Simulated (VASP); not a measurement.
# WC (P-6m2) in VASP: further runs

WC is run at these levels: PBEsol; tasks: single point, relaxation of cell and atoms.

All numbers are computed with VASP 6.6.1; they aren't measurements. Logs are shortened: lines on timing, memory, paths and dates and some standing lists are left out, and cuts for length are marked.

### 1 The cell of the first run

The structure is hexagonal, space group P-6m2 (No. 187). Conventional cell: a = 2.899 Å, b = 2.899 Å, c = 2.827 Å, α = 90.00°, β = 90.00°, γ = 120.00°. W (site symmetry -6m2) has 6 C at 2.19 Å and 8 W at 2.83 to 2.90 Å within 2.9 Å. C (site symmetry -6m2) has 6 W at 2.19 Å and 8 C at 2.83 to 2.90 Å within 2.9 Å.

### 2 Single point, PBEsol

The input, INCAR:

```
SYSTEM = WC
ALGO     = Normal         ! electronic algorithm
EDIFF    = 1E-6           ! SCF threshold, eV
ENCUT    = 520            ! plane-wave cutoff, eV
GGA      = PS             ! functional
ISIF     = 2              ! what is computed and relaxed
ISMEAR   = 0              ! smearing method
LASPH    = .True.         ! aspherical terms in the spheres
LCHARG   = .True.         ! write CHGCAR
LELF     = .True.         ! ELF
LREAL    = .False.        ! projectors in reciprocal space
LVHAR    = .True.       
LWAVE    = .False.        ! write WAVECAR
NBANDS   = 16             ! bands
NELM     = 100            ! most SCF steps
PREC     = Accurate       ! precision mode
SIGMA    = 0.1            ! smearing width, eV
```

The input, KPOINTS:

```
k-points
0
Gamma
  18 18 18
  0 0 0
```

The input, POSCAR:

```
WC
1.0
    2.8986712123      0.0000000000      0.0000000000
   -1.4493356061      2.5103229070      0.0000000000
    0.0000000000      0.0000000000      2.8274020971
W C
1 1
Direct
    0.0000000000      0.0000000000      0.0000000000
    0.3333333333      0.6666666667      0.5000000000
```

Potentials or basis: VASP PAW PBE potentials, release 64 (W_sv, C).

Started as:

```console
> cat potpaw_PBE.64/W_sv/POTCAR potpaw_PBE.64/C/POTCAR > POTCAR
> mpirun -np 1 vasp_std > vasp.out
```

OUTCAR:

```text
SYSTEM = WC
   EDIFF = 1E-6
   ENCUT = 520
   GGA = PS
   ISIF = 2
   ISMEAR = 0
   LASPH = .True.
   LREAL = .False.
   NELM = 100
   PREC = Accurate

 ion  position               nearest neighbor table
   1  0.000  0.000  0.000-   2 2.19   2 2.19   2 2.19   2 2.19   2 2.19   2 2.19
   2  0.333  0.667  0.500-   1 2.19   1 2.19   1 2.19   1 2.19   1 2.19   1 2.19

  LATTYP: Found a hexagonal cell.
 ALAT       =     2.8986712123
 C/A-ratio  =     0.9754131773

  Lattice vectors:

 A1 = (   2.8986712123,   0.0000000000,   0.0000000000)
 A2 = (  -1.4493356061,   2.5103229070,   0.0000000000)
 A3 = (   0.0000000000,   0.0000000000,   2.8274020971)

Analysis of symmetry for initial positions (statically):
=====================================================================
 Subroutine PRICEL returns:
 Original cell was already a primitive cell.

 Routine SETGRP: Setting up the symmetry group for a
 hexagonal supercell.

 Subroutine GETGRP returns: Found 12 space group operations
 (whereof 12 operations were pure point group operations)
 out of a pool of 24 trial point group operations.

The static configuration has the point symmetry D_3h.

Analysis of symmetry for dynamics (positions and initial velocities):
=====================================================================
 Subroutine PRICEL returns:
 Original cell was already a primitive cell.

 Routine SETGRP: Setting up the symmetry group for a
 hexagonal supercell.

 Subroutine GETGRP returns: Found 12 space group operations
 (whereof 12 operations were pure point group operations)
 out of a pool of 24 trial point group operations.

The dynamic configuration has the point symmetry D_3h.

 Subroutine INISYM returns: Found 12 space group operations
 (whereof 12 operations are pure point group operations),
 and found     1 'primitive' translations

----------------------------------------------------------------------------------------

                                     Primitive cell

  volume of cell :      20.5739

  direct lattice vectors                    reciprocal lattice vectors
     2.898671212  0.000000000  0.000000000     0.344985660  0.199177563  0.000000000
    -1.449335606  2.510322907  0.000000000     0.000000000  0.398355127  0.000000000
     0.000000000  0.000000000  2.827402097     0.000000000  0.000000000  0.353681565

  length of vectors
     2.898671212  2.898671212  2.827402097     0.398355127  0.398355127  0.353681565
[... 73 lines left out ...]
   ISTART =      0    job   : 0-new  1-cont  2-samecut
   ICHARG =      2    charge: 1-file 2-atom 10-const
   ISPIN  =      1    spin polarized calculation?
   LNONCOLLINEAR =      F non collinear calculations
   LSORBIT =      F    spin-orbit coupling
   LASPH  =      T    aspherical Exc in radial PAW
   ENCUT  =  520.0 eV  38.22 Ry    6.18 a.u.   5.39  5.39  5.26*2*pi/ulx,y,z
   NELM   =    100;   NELMIN=  2; NELMDL= -5     # of ELM steps
   EDIFF  = 0.1E-05   stopping-criterion for ELM
   LREAL  =      F    real-space projection
[... 7 lines left out ...]
   TEBEG  =    0.0;   TEEND  =   0.0 temperature during run
   PSTRESS=    0.0 pullay stress
   NELECT =      18.0000    total number of electrons
   NUPDOWN=      -1.0000    fix difference up-down
   EMIN   =  10.00;   EMAX   =-10.00  energy-range for DOS
   EFERMI =   0.00;   METHOD = LEGACY
   ISMEAR =     0;   SIGMA  =   0.10  broadening in eV -4-tet -1-fermi 0-gaus
   EFERMI_NEDOS =   21; number of points for ismear=-14 and -15
   IALGO  =     38    algorithm
   IMIX   =      4    mixing-type and parameters
     AMIX     =   0.40;   BMIX     =  1.00
     AMIX_MAG =   1.60;   BMIX_MAG =  1.00
  volume/ion in A,a.u.               =      10.29        69.42
  Fermi-wavevector in a.u.,A,eV,Ry     =   1.565766  2.958869 33.356374  2.451624
  Thomas-Fermi vector in A             =   2.668194
   LORBIT       =      0    0 simple, 1 ext, 2 COOP (PROOUT), +10 PAW based schemes
   GGA     = PS    functional components
   LHFCALC =     F    Hartree Fock is set to
   AEXX    =    0.0000 exact exchange contribution
   IVDW    =     0    specifies the selected vdW correction
   LEPSILON=     F    determine dielectric tensor
   LRPA    =     F    only Hartree local field effects (RPA)
 non-spin polarized calculation
 Gauss-broadening in eV      SIGMA  =   0.10
  energy-cutoff  :      520.00
  volume of cell :       20.57
 maximum number of plane-waves:       574
 NGX is ok and might be reduce to    24

 number of electron      18.0000001 magnetization

 Free energy of the ion-electron system (eV)
  ---------------------------------------------------
  ext. energy  EPLUGINS =         0.00000000
  ---------------------------------------------------
  free energy    TOTEN  =       -23.90011646 eV

  energy without entropy =      -23.89853204  energy(sigma->0) =      -23.89932425

 E-fermi :  11.0551     XC(G=0): -13.9756

 val. band max:       11.0320037615   @ k =   0.4444   0.0000   0.4444
 cond. band min:      11.0746735882   @ k =   0.4444   0.0000   0.5000
 fundamental gap:      0.0426698267
 Fermi energy:        11.0550820088

 k-point     1 :       0.0000    0.0000    0.0000
  band No.  band energies     occupation
      1     -62.8613      2.00000
      2     -26.8460      2.00000
      3     -26.7429      2.00000
      4     -26.7429      2.00000
      5      -3.4382      2.00000
      6       6.6764      2.00000
[... 433 lines left out ...]
      3     -26.9976      2.00000
      4     -26.7300      2.00000
      5      -0.0015      2.00000
      6       4.1347      2.00000
[... 8 lines left out ...]
     15      24.9315      0.00000
     16      28.6547      0.00000

 [... further k-points ...]

------------------------ aborting loop because EDIFF is reached ----------------------------------------

  FORCE on cell =-STRESS in cart. coord.  units (eV):
  Direction    XX          YY          ZZ          XY          YZ          ZX
  --------------------------------------------------------------------------------------
  -------------------------------------------------------------------------------------
  Total        0.1474298      0.1474298      0.1932307      0.0000000      0.0000000      0.0000000
  in kB       11.4810021     11.4810021     15.0477179      0.0000000      0.0000000      0.0000000
  external PRESSURE =      12.6699074 kB  Pullay stress =       0.0000000 kB

 VOLUME and BASIS-vectors are now :
 -----------------------------------------------------------------------------
  energy-cutoff  :      520.00
  volume of cell :       20.57
      direct lattice vectors                 reciprocal lattice vectors
     2.898671212  0.000000000  0.000000000     0.344985660  0.199177563  0.000000000
    -1.449335606  2.510322907  0.000000000     0.000000000  0.398355127  0.000000000
     0.000000000  0.000000000  2.827402097     0.000000000  0.000000000  0.353681565

 POSITION                                       TOTAL-FORCE (eV/Angst)
 -----------------------------------------------------------------------------------
      0.00000      0.00000      0.00000        -0.000000      0.000000      0.000000
     -0.00000      1.67355      1.41370         0.000000     -0.000000      0.000000
 -----------------------------------------------------------------------------------
    total drift:                               -0.000000      0.000000     -0.000000

  FREE ENERGIE OF THE ION-ELECTRON SYSTEM (eV)
  ---------------------------------------------------
  free  energy   TOTEN  =       -23.9001164646 eV

  energy  without entropy=      -23.8985320419  energy(sigma->0) =      -23.89932425
```

Run time: 47 s. Hardware: 1 thread of Intel Xeon Platinum 8488C (Sapphire Rapids), shared host; peak memory 0.24 GiB.

What came out:

```
Free energy            : -23.9001 eV
Pressure               : 1.3 GPa
Band gap on the k mesh : zero (bands 9 and 10 overlap by 1.28 eV)
```

Caveat: the PAW data sets were made with another functional, which shifts forces and pressure a little; spin-orbit coupling is left out, which moves the levels of the heavy elements.

### 3 Relaxation of cell and atoms, PBEsol

This run uses another cell than the first one, of 10.37 Å³/atom.

The input, INCAR:

```
PREC = Accurate
ENCUT = 600
EDIFF = 1E-6
ISMEAR = 0
SIGMA = 0.1
LREAL = F
LASPH = T
NELM = 60
ALGO = Normal
ISIF = 3
LWAVE = F
LCHARG = F
GGA = PS
IBRION = 2
NSW = 80
EDIFFG = -0.003
```

The input, KPOINTS:

```
regular mesh
0
Gamma
  18 18 18
```

The input, POSCAR:

```
WC
1.0
    2.9060000000      0.0000000000      0.0000000000
   -1.4530000000      2.5166698200      0.0000000000
    0.0000000000      0.0000000000      2.8370000000
W C
1 1
Direct
    0.0000000000      0.0000000000      0.0000000000
    0.3333333333      0.6666666667      0.5000000000
```

Potentials or basis: VASP PAW PBE potentials, release 64 (W_sv, C).

Started as:

```console
> cat potpaw_PBE.64/W_sv/POTCAR potpaw_PBE.64/C/POTCAR > POTCAR
> mpirun -np 1 vasp_std > vasp.out
```

It took 88 s on 1 thread of Intel Xeon Platinum 8488C (Sapphire Rapids), shared host; peak memory 0.26 GiB.

It converged, with:

```
Free energy                           : -23.9012 eV
Relaxed volume                        : 10.32 Å³/atom
Relaxed cell                          : a = 2.901 Å, b = 2.901 Å, c = 2.831 Å, α = 90.00°, β = 90.00°, γ = 120.00°
Space group after relaxing (to 0.1 Å) : P-6m2 (No. 187)
Energy gained by relaxing             : 0.4 meV/atom
Ionic steps                           : 3
Pressure after relaxing               : 0.0 GPa
Band gap on the k mesh                : zero (bands 9 and 10 overlap by 1.28 eV)
```

The path:
| step | energy change (eV) | largest force (eV/Å) | pressure (GPa) | volume (Å³) |
| --- | --- | --- | --- | --- |
| 1 | 0.0000 | 0.0000 | -2.27 | 20.75 |
| 2 | 0.0061 | 0.0000 | 6.81 | 20.31 |
| 3 | -0.0008 | 0.0000 | -0.02 | 20.63 |

Final structure:
```cif
data_structure
_symmetry_space_group_name_H-M 'P 1'
_symmetry_Int_Tables_number 1
_cell_length_a 2.9013
_cell_length_b 2.9013
_cell_length_c 2.8305
_cell_angle_alpha 90.000
_cell_angle_beta 90.000
_cell_angle_gamma 120.000
_cell_volume 20.63
loop_
_atom_site_label
_atom_site_type_symbol
_atom_site_fract_x
_atom_site_fract_y
_atom_site_fract_z
_atom_site_occupancy
W1 W 0.00000 0.00000 0.00000 1
C1 C 0.33333 0.66667 0.50000 1
```

Levels at points of the mesh, in eV from the Fermi level:
```tsv
k point	band 5	band 6	band 7	band 8	band 9	band 10	band 11	band 12	band 13
(0.00, 0.00, 0.00)	-14.47	-4.36	-3.35	-3.35	0.12	3.25	3.25	5.69	5.69
(0.50, 0.00, 0.00)	-11.08	-7.06	-3.63	-3.61	-0.44	2.35	4.57	4.94	6.91
(0.00, 0.00, 0.50)	-10.36	-8.71	-2.02	-2.02	-0.60	-0.60	3.72	4.54	4.54
(0.50, 0.00, 0.50)	-11.29	-6.50	-4.35	-4.19	0.30	4.48	5.37	6.72	9.28
```

Caveat: the PAW data sets were made with another functional, which shifts forces and pressure a little; spin-orbit coupling is left out, which moves the levels of the heavy elements.

The gap in the log of VASP goes by the Fermi energy; the results here count the filled bands.